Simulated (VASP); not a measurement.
Wanted: the native input for a VASP 6.6.1 run.

| Item | Value |
| --- | --- |
| Task | single point |
| Functional | r2SCAN |
| Potentials or basis | VASP PAW PBE potentials, release 64 (Mn_pv, O) |
| Cutoff | 520 eV |
| k mesh | 6 × 6 × 10 |
| Occupations | gaussian, width 0.05 eV |
| Spin | no spin polarisation |
| Dipole correction | no |
| Further INCAR settings | ALGO = Normal; EDIFF = 1e-06; NBANDS = 34 |

Crystal: MnO2.

```
CELL_PARAMETERS angstrom
4.39806 0.00000 0.00000
0.00000 4.39806 0.00000
0.00000 0.00000 2.86320
ATOMIC_POSITIONS crystal
Mn 0.00000 0.00000 0.00000
Mn 0.50000 0.50000 0.50000
O 0.30512 0.30512 0.00000
O 0.19488 0.80512 0.50000
O 0.69488 0.69488 0.00000
O 0.80512 0.19488 0.50000
```

One way to write it, as run:

POSCAR

```
MnO2
1.0
    4.3980611803      0.0000000000      0.0000000000
    0.0000000000      4.3980611803      0.0000000000
    0.0000000000      0.0000000000      2.8631967345
Mn O
2 4
Direct
    0.0000000000      0.0000000000      0.0000000000
    0.5000000000      0.5000000000      0.5000000000
    0.3051194330      0.3051194330      0.0000000000
    0.1948805670      0.8051194330      0.5000000000
    0.6948805670      0.6948805670      0.0000000000
    0.8051194330      0.1948805670      0.5000000000
```

INCAR.step1

```
ALGO = Normal
EDIFF = 1E-4
ENCUT = 520
GGA = PE
ISMEAR = 0
LASPH = T
LCHARG = F
LREAL = F
LWAVE = T
NBANDS = 34
NELM = 60
PREC = Accurate
SIGMA = 0.05
```

INCAR.step2

```
ALGO = Normal
EDIFF = 1E-6
ENCUT = 520
ISIF = 2
ISMEAR = 0
ISTART = 1
LASPH = T
LCHARG = F
LMIXTAU = T
LREAL = F
LWAVE = F
METAGGA = R2SCAN
NBANDS = 34
NELM = 60
PREC = Accurate
SIGMA = 0.05
```

KPOINTS

```
k-points
0
Gamma
  6 6 10
```

Potentials or basis: VASP PAW PBE potentials, release 64 (Mn_pv, O).

Run with:

```console
$ cat potpaw_PBE.64/Mn_pv/POTCAR potpaw_PBE.64/O/POTCAR > POTCAR
$ cp INCAR.step1 INCAR
$ mpirun -np 1 vasp_std > vasp.out
$ cp INCAR.step2 INCAR
$ mpirun -np 1 vasp_std > vasp.out
```

It gave:

- Pressure: -12.2 GPa
- Largest force: 0.298 eV/Å
- Band gap on the k mesh: zero (bands 25 and 26 overlap by 0.92 eV)

Caveat: the cell stands under tension; the PAW data sets were made with another functional, which shifts forces and pressure a little; the run has no spin polarisation; semilocal functionals often make such compounds metallic where correlation or magnetic order opens a gap, which also shifts bond lengths.

It took 2.5 min on 1 thread of Intel(R) Xeon(R) 6975P-C (Granite Rapids), with other jobs on the host, peak memory 0.23 GiB.
